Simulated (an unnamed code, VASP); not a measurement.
**PbO2: VASP beside the unnamed code**

```
Pb O
1.0
     3.01425   -1.74028   -0.00716
     3.01425    1.74028   -0.00716
    -2.00041    0.00000    3.96214
Pb O
1 2
Cartesian
  0.0000 0.0000 0.0000
  4.0213 0.0000 0.9833
  0.0068 0.0000 2.9646
```

Alike in both runs: functional PBE; dispersion D3(BJ); k mesh 14 × 14 × 10; occupations gaussian, width 0.1 eV; no spin polarisation.

The unnamed code relaxed the structure, and its values are those at the end. VASP's run is a single point on that final structure, the one shown.

```csv
,VASP,unnamed code
version,VASP 6.6.1,unnamed code
potentials or method,"VASP PAW PBE potentials, release 64 (Pb_d, O), cutoff 520 eV","scalar-relativistic, plane waves, PAW"
valence electrons in the cell,26,26
```

```tsv
	VASP	unnamed code	unnamed code less VASP
gap on the k mesh at the Fermi level (eV)	none	none	-
pressure (GPa)	0.2	0.0	-0.28
rms of the force components (eV/Å)	0.013	0.001	-0.0122
```

A gap of «none» marks a metal or a gap that the smearing closes.

Neither program's run includes spin-orbit coupling.
